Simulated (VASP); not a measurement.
A run of VASP 6.6.1:

The input INCAR:

```
SYSTEM = Bi2Se3
PREC = Accurate
ENCUT = 520
EDIFF = 1E-6
ISMEAR = 0
SIGMA = 0.05
LREAL = .FALSE.
LASPH = .TRUE.
NELM = 100
ALGO = Normal
ISIF = 2
LWAVE = .FALSE.
LCHARG = .TRUE.
GGA = PE
LELF = .TRUE.
LVHAR = .TRUE.
NBANDS = 32
```

The input KPOINTS:

```
regular mesh
0
G
  6 6 6
  0 0 0
```

The input POSCAR:

```
Bi2Se3
1.0
    2.1983393135      1.2692117945     10.4340296434
   -2.1983393135      1.2692117945     10.4340296434
    0.0000000000     -2.5384235889     10.4340296434
Bi Se
2 3
Direct
    0.3955941725      0.3955941725      0.3955941725
    0.6044058275      0.6044058275      0.6044058275
    0.0000000000      0.0000000000      0.0000000000
    0.2210304535      0.2210304535      0.2210304535
    0.7789695465      0.7789695465      0.7789695465
```

Potentials or basis: VASP PAW PBE potentials, release 64 (Bi_d, Se).

Run with:

```bash
$ cat potpaw_PBE.64/Bi_d/POTCAR potpaw_PBE.64/Se/POTCAR > POTCAR
$ mpirun -np 1 vasp_std > vasp.out
```

Hardware: 1 thread of Intel(R) Xeon(R) 6975P-C (Granite Rapids) (shared host).

Estimate the wall time of this run.

Run time: 6.8 min on 1 thread of Intel(R) Xeon(R) 6975P-C (Granite Rapids) (shared host), peak memory 0.95 GiB. Counts: scf iterations 13, k points 32.
